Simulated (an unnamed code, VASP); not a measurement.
Ta: VASP beside the unnamed code

```
Ta
1.0
     2.86198    0.00000    0.00000
    -0.95399    2.69830    0.00000
     0.00000    0.00000   25.34720
Ta
5
Direct
  0.00000 0.00000 0.32003
  0.50000 0.50000 0.40803
  0.00000 0.00000 0.50000
  0.50000 0.50000 0.59197
  0.00000 0.00000 0.67997
```

Alike in both runs: task single point; functional r2SCAN; k mesh 12 × 12 × 1; occupations fermi-dirac, width 0.05 eV; no spin polarisation.

```csv
,VASP,unnamed code
version,VASP 6.6.1,unnamed code
potentials or method,"VASP PAW PBE potentials, release 64 (Ta_pv)","PAW with the unnamed code's default frozen-core files, scalar-relativistic"
plane-wave cutoff (eV),520,500
valence electrons in the cell,55,65
```

```tsv
	VASP	unnamed code	unnamed code less VASP
rms of the force components (eV/Å)	0.012	0.000	-0.0112
```

VASP's potentials were made for PBE, not for r2SCAN. Atom by atom the forces differ by 0.011 eV/Å (rms over components). VASP's potentials hold 55 valence electrons a cell and the unnamed code's 65, so a difference there can come from the potentials and not from the codes. The unnamed code's warnings: slab cell height set.

Neither program's run includes spin-orbit coupling.

How long it took:

- unnamed code: 20 s of wall time on 2 threads of an Intel Xeon 6975P-C (Granite Rapids), started by `dft run input.yaml --threads 2 --pin off --max-ram 4096MiB --backend cpu --events-out ev --progress --plain --runs-dir out`.

Each run was timed once on a host shared with other jobs, which can slow it. A time includes anything else that the run computed. The unnamed code was a development build. These times show the scale of the cost.
